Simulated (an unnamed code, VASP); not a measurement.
## One calculation of Bi, two programs

The input POSCAR:

```
Bi
1.0
   -1.9814305318      1.9814305318      1.9814305318
    1.9814305318     -1.9814305318      1.9814305318
    1.9814305318      1.9814305318     -1.9814305318
Bi
1
Direct
    0.0000000000      0.0000000000      0.0000000000
```

File INCAR.step1:

```
SYSTEM = Bi
  PREC = Accurate
  ENCUT = 600
  EDIFF = 1E-5
  ISMEAR = -1
  SIGMA = 0.05
  LREAL = .False.
  LASPH = .True.
  NELM = 60
  ALGO = Normal
  LWAVE = .True.
  LCHARG = .False.
  GGA = PE
  NBANDS = 14
```

INCAR.step2

```
SYSTEM = Bi
  PREC = Accurate
  ENCUT = 600
  EDIFF = 1E-7
  ISMEAR = -1
  SIGMA = 0.05
  LREAL = .False.
  LASPH = .True.
  NELM = 60
  ALGO = Normal
  ISIF = 3
  LWAVE = .False.
  LCHARG = .False.
  GGA = B3
  LHFCALC = .True.
  AEXX = 0.2
  AGGAX = 0.72
  AGGAC = 0.81
  ALDAC = 0.19
  PRECFOCK = Normal
  IBRION = 2
  NSW = 60
  EDIFFG = -0.01
  ISTART = 1
```

The input KPOINTS:

```
Automatic mesh
0
Gamma
  5 5 5
  0 0 0
```

Contents of input.yaml:

```yaml
crystal:
  lattice:
    - [-1.9814305318, 1.9814305318, 1.9814305318]
    - [1.9814305318, -1.9814305318, 1.9814305318]
    - [1.9814305318, 1.9814305318, -1.9814305318]
  atoms:
    - { symbol: Bi, position: [0.0, 0.0, 0.0] }
hamiltonian:
  xc: b3lyp
  pseudopotentials: { kind: paw }
kpoints:
  mp_grid: { grid: [5, 5, 5] }
scf:
  occupations: { method: fermi_dirac, width: 0.05 }
output:
  forces: true
  stress: true
relax:
  f_tol: 0.01
  max_steps: 40
  cell: { stress_tol: 0.05 }
```

Alike in both runs: task relaxation of cell and atoms; functional B3LYP; k mesh 5 × 5 × 5; occupations fermi-dirac, width 0.05 eV; no spin polarisation.

|  | VASP | unnamed code |
| --- | --- | --- |
| version | VASP 6.6.1 | unnamed code |
| potentials or method | VASP PAW PBE potentials, release 64 (Bi_d) | unnamed-code PAW |
| plane-wave cutoff (eV) | 600 | 420 |
| valence electrons in the cell | 15 | 15 |

The unnamed code gave:

```
gap on the k mesh at the Fermi level, each at its own relaxed structure (eV)  : none
relaxed volume (Å³/atom)                                                      : 32.19
relaxed length of the cell vector where the two differ most in proportion (Å) : 3.471
```

Q: Estimate VASP's values.

A: gap on the k mesh at the Fermi level, each at its own relaxed structure (eV): none; relaxed volume (Å³/atom): 32.21; relaxed length of the cell vector where the two differ most in proportion (Å): 3.472.

VASP's potentials were made for PBE, not for B3LYP. A gap of «none» marks a metal or a gap that the smearing closes.

The k mesh is coarse, so the values compare programs but aren't converged. Spin-orbit coupling is off throughout. Noted on the unnamed code's run: the plane-wave basis is chosen anew once the cell has moved, so the energies of steps on either side of that aren't comparable.

How long it took:

|  | VASP | unnamed code |
| --- | --- | --- |
| wall time | not given | 34 s |
| run on | 1 core | 2 threads |
| processor | Intel Xeon Platinum 8559C (Emerald Rapids) | Intel Xeon at 2.7 GHz |
| launch command | `mpirun -np 1 vasp_std > vasp.out` | `dft run input.yaml --threads 2 --pin off --max-ram 5632MiB --backend cpu --events-out ev --progress --plain --runs-dir out` |

Each time is that of a single run on a shared host, so it is rough. The unnamed code's time covers its whole relaxation, of 4 steps. The unnamed code was a development build.
